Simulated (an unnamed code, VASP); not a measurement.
**One calculation of TaGe3Pt2, two programs**

```xyz
6
Lattice="4.3647 0.0000 0.0000 0.0000 4.3647 0.0000 0.0000 0.0000 5.9716" Properties=species:S:1:pos:R:3 pbc="T T T"
Ta    2.1824    2.1824    0.0000
Ge    0.0000    0.0000    0.0000
Ge    2.1824    2.1824    2.9858
Ge    0.0000    0.0000    2.9858
Pt    2.1824    0.0000    4.5639
Pt    0.0000    2.1824    1.4077
```

Alike in both runs: functional PBE; k mesh 8 × 8 × 6; occupations gaussian, width 0.1 eV; no spin polarisation.

The unnamed code relaxed the structure, and its values are those at the end. VASP's run is a single point on that final structure, the one shown.

|  | VASP | unnamed code |
| --- | --- | --- |
| version | VASP 6.6.1 | unnamed code |
| potentials or method | VASP PAW PBE potentials, release 64 (Ta_pv, Ge_d, Pt) | scalar-relativistic, plane waves, PAW |
| plane-wave cutoff (eV) | 520 | 420 |
| valence electrons in the cell | 73 | 91 |

|  | VASP | unnamed code | unnamed code less VASP |
| --- | --- | --- | --- |
| gap on the k mesh at the Fermi level (eV) | none | none | - |
| pressure (GPa) | 0.0 | 0.0 | +0.01 |

A gap of «none» marks a metal or a gap that the smearing closes. The functional is the same, so the differences come from potentials, cutoffs and numerics. VASP's potentials hold 73 valence electrons a cell and the unnamed code's 91, so a difference there can come from the potentials and not from the codes.

Neither program's run includes spin-orbit coupling.

Time and hardware:

- unnamed code: 39 s of wall time on 3 threads of an Intel Xeon Platinum 8375C (Ice Lake), started by `dft run input.yaml --threads 3 --pin off --max-ram 7680MiB --backend cpu --events-out ev --progress --plain --runs-dir out`.

Each run was timed once on a host shared with other jobs, which can slow it. The unnamed code's time covers its whole relaxation, of 4 steps. The unnamed code was a development build.
